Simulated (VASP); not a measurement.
# H3CF (P2_1/c) in VASP: notebook, part 3 of 3

VASP 6.6.1. The steps go on from the part before.

## 5. Single point, r2SCAN

This run uses another cell than the first one, of 9.28 Å³/atom.

POSCAR reads:

```
H3CF
1.0
    3.8921259253      0.0000000000      0.0275499073
    0.0000000000      7.4809035965      0.0000000000
   -2.5498477176      0.0000000000      6.3560055720
H C F
12 4 4
Direct
    0.1658341657      0.6824131325      0.3485447488
    0.8341658343      0.1824131325      0.1514552512
    0.8341658343      0.3175868675      0.6514552512
    0.1658341657      0.8175868675      0.8485447488
    0.8928667370      0.6068391995      0.0899172445
    0.1071332630      0.1068391995      0.4100827555
    0.1071332630      0.3931608005      0.9100827555
    0.8928667370      0.8931608005      0.5899172445
    0.7545587061      0.5551392493      0.3057285883
    0.2454412939      0.0551392493      0.1942714117
    0.2454412939      0.4448607507      0.6942714117
    0.7545587061      0.9448607507      0.8057285883
    0.8882201210      0.6529475212      0.2395763320
    0.1117798790      0.1529475212      0.2604236680
    0.1117798790      0.3470524788      0.7604236680
    0.8882201210      0.8470524788      0.7395763320
    0.6806365575      0.8118439870      0.2027937003
    0.3193634425      0.3118439870      0.2972062997
    0.3193634425      0.1881560130      0.7972062997
    0.6806365575      0.6881560130      0.7027937003
```

INCAR.step1 reads:

```
ALGO = Normal
EDIFF = 1E-5
ENCUT = 660
GGA = PE
GGA_COMPAT = False
ISMEAR = -1
LASPH = True
LCHARG = False
LREAL = False
LWAVE = True
NBANDS = 44
NELM = 120
PREC = Accurate
SIGMA = 0.02
```

INCAR.step2 reads:

```
ALGO = Normal
EDIFF = 1E-6
ENCUT = 660
GGA_COMPAT = False
ISIF = 2
ISMEAR = -1
ISTART = 1
LASPH = True
LCHARG = False
LMIXTAU = True
LREAL = False
LWAVE = False
METAGGA = R2SCAN
NBANDS = 44
NELM = 120
PREC = Accurate
SIGMA = 0.02
```

KPOINTS reads:

```
k-points
0
Gamma
  2 2 2
```

Potentials or basis: VASP PAW PBE potentials, release 64 (H, C, F).

Started as:

```bash
cat potpaw_PBE.64/H/POTCAR potpaw_PBE.64/C/POTCAR potpaw_PBE.64/F/POTCAR > POTCAR
cp INCAR.step1 INCAR
mpirun -np 1 vasp_std > vasp.out
cp INCAR.step2 INCAR
mpirun -np 1 vasp_std > vasp.out
```

OUTCAR:

```text
EDIFF = 1E-6
   ENCUT = 660
   ISIF = 2
   ISMEAR = -1
   ISTART = 1
   LASPH = True
   LREAL = False
   METAGGA = R2SCAN
   NELM = 120
   PREC = Accurate

 ion  position               nearest neighbor table
   1  0.166  0.682  0.349-  13 1.09
   2  0.834  0.182  0.151-  14 1.09
   3  0.834  0.318  0.651-  15 1.09
   4  0.166  0.818  0.849-  16 1.09
   5  0.893  0.607  0.090-  13 1.09
   6  0.107  0.107  0.410-  14 1.09
   7  0.107  0.393  0.910-  15 1.09
   8  0.893  0.893  0.590-  16 1.09
   9  0.755  0.555  0.306-  13 1.09
  10  0.245  0.055  0.194-  14 1.09
  11  0.245  0.445  0.694-  15 1.09
  12  0.755  0.945  0.806-  16 1.09
  13  0.888  0.653  0.240-   1 1.09   5 1.09   9 1.09  17 1.41
  14  0.112  0.153  0.260-   2 1.09   6 1.09  10 1.09  18 1.41
  15  0.112  0.347  0.760-   3 1.09   7 1.09  11 1.09  19 1.41
  16  0.888  0.847  0.740-   4 1.09   8 1.09  12 1.09  20 1.41
  17  0.681  0.812  0.203-  13 1.41
  18  0.319  0.312  0.297-  14 1.41
  19  0.319  0.188  0.797-  15 1.41
  20  0.681  0.688  0.703-  16 1.41

  LATTYP: Found a simple monoclinic cell.
 ALAT       =     3.8922234283
 B/A-ratio  =     1.9220128891
[... 210 lines left out ...]

 k-point     1 :       0.0000    0.0000    0.0000
  band No.  band energies     occupation
      1     -27.6797      2.00000
      2     -27.6543      2.00000
      3     -27.6311      2.00000
      4     -27.6145      2.00000
      5     -14.5408      2.00000
      6     -14.3426      2.00000
[... 333 lines left out ...]
     39       7.1955      0.00000
     40       7.1955      0.00000
 [bands above 40 left out]

------------------------ aborting loop because EDIFF is reached ----------------------------------------

  FORCE on cell =-STRESS in cart. coord.  units (eV):
  Direction    XX          YY          ZZ          XY          YZ          ZX
  --------------------------------------------------------------------------------------
  -------------------------------------------------------------------------------------
  Total        0.2982690      1.0227128     -0.0620386      0.0000000      0.0000000      0.1351308
  in kB        2.5749101      8.8289198     -0.5355692      0.0000000      0.0000000      1.1665628
  external PRESSURE =       3.6227536 kB  Pullay stress =       0.0000000 kB

 VOLUME and BASIS-vectors are now :
 -----------------------------------------------------------------------------
  energy-cutoff  :      660.00
  volume of cell :      185.59
      direct lattice vectors                 reciprocal lattice vectors
     3.892125925  0.000000000  0.027549907     0.256201475  0.000000000  0.102780707
     0.000000000  7.480903597  0.000000000     0.000000000  0.133673692  0.000000000
    -2.549847718  0.000000000  6.356005572    -0.001110497  0.000000000  0.156886017

 POSITION                                       TOTAL-FORCE (eV/Angst)
 -----------------------------------------------------------------------------------
     -0.24329      5.10507      2.21992         0.040138      0.016197      0.035491
      2.86049      1.36462      0.98563        -0.040138      0.016197     -0.035491
      1.58557      2.37584      4.16363        -0.040138     -0.016197     -0.035491
     -1.51821      6.11629      5.39792         0.040138     -0.016197      0.035491
      3.24587      4.53971      0.59611         0.017916     -0.012233     -0.051063
     -0.62867      0.79925      2.60944        -0.017916     -0.012233      0.051063
[... 12 lines left out ...]
     -0.78975      1.40758      5.07585         0.167366     -0.280421      0.055611
      0.85711      5.14803      4.48571        -0.167366     -0.280421     -0.055611
 -----------------------------------------------------------------------------------
    total drift:                               -0.000000     -0.000000      0.000000

  FREE ENERGIE OF THE ION-ELECTRON SYSTEM (eV)
  ---------------------------------------------------
  free  energy   TOTEN  =      -105.5714657220 eV

  energy  without entropy=     -105.5714657220  energy(sigma->0) =     -105.57146572
```

OSZICAR.step1:

```text
N       E                     dE             d eps       ncg     rms          rms(c)
DAV:   1     0.321896578025E+03    0.32190E+03   -0.30883E+04   704   0.136E+03
DAV:   2    -0.749321012795E+02   -0.39683E+03   -0.38415E+03   880   0.284E+02
DAV:   3    -0.103173796936E+03   -0.28242E+02   -0.28074E+02   880   0.765E+01
DAV:   4    -0.103532641334E+03   -0.35884E+00   -0.35826E+00   872   0.975E+00
DAV:   5    -0.103536660566E+03   -0.40192E-02   -0.40181E-02   892   0.101E+00    0.169E+01
DAV:   6    -0.975564531218E+02    0.59802E+01   -0.69491E+00   784   0.114E+01    0.878E+00
DAV:   7    -0.963451087318E+02    0.12113E+01   -0.25041E+00   852   0.778E+00    0.337E+00
DAV:   8    -0.962601940343E+02    0.84915E-01   -0.32931E-01   852   0.302E+00    0.438E-01
DAV:   9    -0.962627641526E+02   -0.25701E-02   -0.22012E-02   792   0.691E-01    0.248E-01
DAV:  10    -0.962653357184E+02   -0.25716E-02   -0.23956E-03   752   0.302E-01    0.609E-02
DAV:  11    -0.962656155452E+02   -0.27983E-03   -0.42339E-04   840   0.115E-01    0.243E-02
DAV:  12    -0.962656409613E+02   -0.25416E-04   -0.31528E-05   728   0.381E-02    0.736E-03
DAV:  13    -0.962656492935E+02   -0.83322E-05   -0.14137E-05   576   0.211E-02
   1 F= -.96265649E+02 E0= -.96265649E+02  d E =-.207640E-10
```

Wall time 13 min (1 thread of Intel Xeon 8259CL, shared host); peak memory 0.42 GiB.

What came out:

```yaml
Free_energy: -105.5715 eV
Pressure: 0.4 GPa
Largest_force: 0.331 eV/Å
Band_gap_on_the_k_mesh: 7.91 eV (least direct gap 7.92 eV)
```

Forces in eV/Å, atoms in the order of the input:
```
H    0.040  0.016  0.035
H   -0.040  0.016 -0.035
H   -0.040 -0.016 -0.035
H    0.040 -0.016  0.035
H    0.018 -0.012 -0.051
H   -0.018 -0.012  0.051
H   -0.018  0.012  0.051
H    0.018  0.012 -0.051
H   -0.041 -0.034  0.021
H    0.041 -0.034 -0.021
H    0.041  0.034 -0.021
H   -0.041  0.034  0.021
C    0.150 -0.251  0.052
C   -0.150 -0.251 -0.052
C   -0.150  0.251 -0.052
C    0.150  0.251  0.052
F   -0.167  0.280 -0.056
F    0.167  0.280  0.056
F    0.167 -0.280  0.056
F   -0.167 -0.280 -0.056
```

Caveat: the k points lie up to 0.83 Å⁻¹ apart; the PAW data sets were made with another functional, which shifts forces and pressure a little. r2SCAN opens gaps a little over a GGA but as a rule still falls short of measured ones.

## 6. Single point, r2SCAN

This run uses another cell than the first one, of 9.28 Å³/atom.

POSCAR reads:

```
H3CF
1.0
    3.8921259300      0.0000000000      0.0275499100
    0.0000000000      7.4809036000      0.0000000000
   -2.5498477200      0.0000000000      6.3560055700
H C F
12 4 4
Direct
    0.1658341700      0.6824131300      0.3485447500
    0.8341658300      0.1824131300      0.1514552500
    0.8341658300      0.3175868700      0.6514552500
    0.1658341700      0.8175868700      0.8485447500
    0.8928667400      0.6068392000      0.0899172400
    0.1071332600      0.1068392000      0.4100827600
    0.1071332600      0.3931608000      0.9100827600
    0.8928667400      0.8931608000      0.5899172400
    0.7545587100      0.5551392500      0.3057285900
    0.2454412900      0.0551392500      0.1942714100
    0.2454412900      0.4448607500      0.6942714100
    0.7545587100      0.9448607500      0.8057285900
    0.8882201200      0.6529475200      0.2395763300
    0.1117798800      0.1529475200      0.2604236700
    0.1117798800      0.3470524800      0.7604236700
    0.8882201200      0.8470524800      0.7395763300
    0.6806365600      0.8118439900      0.2027937000
    0.3193634400      0.3118439900      0.2972063000
    0.3193634400      0.1881560100      0.7972063000
    0.6806365600      0.6881560100      0.7027937000
```

INCAR.step1 reads:

```
SYSTEM = H3CF
PREC = Accurate ; ENCUT = 660
ISMEAR = -1 ; SIGMA = 0.02
LREAL = .FALSE. ; LASPH = .TRUE.
NELM = 120 ; NBANDS = 44
GGA = PE ; ALGO = Normal
EDIFF = 1E-5 ; LWAVE = .TRUE.
LCHARG = .FALSE. ; GGA_COMPAT = .FALSE.
```

INCAR.step2 reads:

```
SYSTEM = H3CF
PREC = Accurate ; ENCUT = 660
EDIFF = 1E-6 ; ISMEAR = -1
SIGMA = 0.02 ; LREAL = .FALSE.
LASPH = .TRUE. ; NELM = 120
ALGO = Normal ; ISIF = 2
LWAVE = .FALSE. ; LCHARG = .TRUE.
METAGGA = R2SCAN ; LMIXTAU = .TRUE.
LELF = .TRUE. ; LVHAR = .TRUE.
NBANDS = 44 ; ISTART = 1
GGA_COMPAT = .FALSE.
```

KPOINTS reads:

```
Automatic mesh
0
G
  2 2 2
  0 0 0
```

Potentials or basis: VASP PAW PBE potentials, release 64 (H, C, F).

Started as:

```bash
cat potpaw_PBE.64/H/POTCAR potpaw_PBE.64/C/POTCAR potpaw_PBE.64/F/POTCAR > POTCAR
cp INCAR.step1 INCAR
mpirun -np 1 vasp_std > vasp.out
cp INCAR.step2 INCAR
mpirun -np 1 vasp_std > vasp.out
```

Wall time 15 min (1 thread of Intel Xeon 8259CL, shared host); peak memory 0.42 GiB.

It converged, with:

```yaml
Free_energy: -105.5715 eV
Pressure: 0.4 GPa
Largest_force: 0.331 eV/Å
Band_gap_on_the_k_mesh: 7.91 eV (least direct gap 7.92 eV)
```

Forces on the atoms (eV/Å):
```
H    0.040  0.016  0.035
H   -0.040  0.016 -0.035
H   -0.040 -0.016 -0.035
H    0.040 -0.016  0.035
H    0.018 -0.012 -0.051
H   -0.018 -0.012  0.051
H   -0.018  0.012  0.051
H    0.018  0.012 -0.051
H   -0.041 -0.034  0.021
H    0.041 -0.034 -0.021
H    0.041  0.034 -0.021
H   -0.041  0.034  0.021
C    0.150 -0.251  0.052
C   -0.150 -0.251 -0.052
C   -0.150  0.251 -0.052
C    0.150  0.251  0.052
F   -0.167  0.280 -0.056
F    0.167  0.280  0.056
F    0.167 -0.280  0.056
F   -0.167 -0.280 -0.056
```

Stress tensor (GPa, compression positive):
```
 0.26  0.00  0.12
 0.00  0.88  0.00
 0.12  0.00 -0.05
```

Levels at points of the mesh, in eV from the valence-band top:
| k point | band 24 | band 25 | band 26 | band 27 | band 28 | band 29 | band 30 | band 31 | band 32 | band 33 |
| --- | --- | --- | --- | --- | --- | --- | --- | --- | --- | --- |
| (0.00, 0.00, 0.00) | -0.51 | -0.47 | -0.28 | -0.06 | 0.00 | 7.98 | 8.18 | 8.37 | 10.25 | 10.97 |
| (0.50, 0.00, 0.00) | -0.36 | -0.29 | -0.23 | -0.23 | -0.20 | 8.23 | 8.72 | 9.51 | 9.87 | 10.05 |
| (0.00, 0.50, 0.00) | -0.65 | -0.40 | -0.40 | -0.01 | -0.01 | 7.91 | 7.91 | 9.49 | 9.49 | 10.91 |
| (0.50, 0.50, 0.00) | -0.56 | -0.26 | -0.26 | -0.12 | -0.12 | 8.88 | 8.88 | 9.29 | 9.29 | 10.44 |
| (0.00, 0.00, 0.50) | -0.56 | -0.43 | -0.43 | -0.27 | -0.27 | 8.73 | 8.73 | 9.14 | 9.14 | 10.20 |
| (0.50, 0.00, 0.50) | -0.41 | -0.37 | -0.37 | -0.27 | -0.27 | 8.59 | 8.59 | 10.30 | 10.30 | 10.37 |
| (0.00, 0.50, 0.50) | -0.54 | -0.44 | -0.44 | -0.35 | -0.35 | 8.86 | 8.86 | 8.93 | 8.93 | 10.57 |
| (0.50, 0.50, 0.50) | -0.46 | -0.33 | -0.33 | -0.28 | -0.28 | 9.07 | 9.07 | 9.56 | 9.56 | 10.68 |

Caveat: the k points lie up to 0.83 Å⁻¹ apart; the PAW data sets were made with another functional, which shifts forces and pressure a little. r2SCAN opens gaps a little over a GGA but as a rule still falls short of measured ones.

## 7. Summary

| level | potentials or basis | cell | cutoff (eV) | gap on the mesh (eV) | pressure (GPa) | largest force (eV/Å) |
| --- | --- | --- | --- | --- | --- | --- |
| LDA | VASP PAW LDA potentials, release 64 (H, C, F) | a = 3.457, b = 7.407, c = 6.295 Å, angles 90.0, 108.9, 90.0°, 20 atoms, atomic positions A | 600 | 6.98 | 0.5 | 0.38 |
| PBEsol | VASP PAW PBE potentials, release 64 (H, C, F) | a = 3.935, b = 7.807, c = 7.392 Å, angles 90.0, 117.4, 90.0°, 20 atoms, atomic positions B | 600 | 6.93 | 0.2 | 0.31 |
| PBE | VASP PAW PBE potentials, release 64 (H, C, F) | a = 4.235, b = 7.999, c = 7.893 Å, angles 90.0, 119.9, 90.0°, 20 atoms, atomic positions C | 600 | 6.89 | 0.1 | 0.28 |
| r2SCAN | VASP PAW PBE potentials, release 64 (H, C, F) | a = 3.892, b = 7.481, c = 6.848 Å, angles 90.0, 111.5, 90.0°, 20 atoms, atomic positions D | 660 | 7.91 | 0.4 | 0.33 |

Alike in all rows: task single point; no spin polarisation; k mesh 2 × 2 × 2; smearing fermi-dirac 0.02 eV.

Caveats: all runs use coarse meshes; this functional lacks dispersion, which holds the molecules together, so the pressure and a relaxed volume are unreliable (at least some runs); the PAW data sets were made with another functional, which shifts forces and pressure a little (at least some runs).

Absolute energies hang on the potentials; compare differences alone.
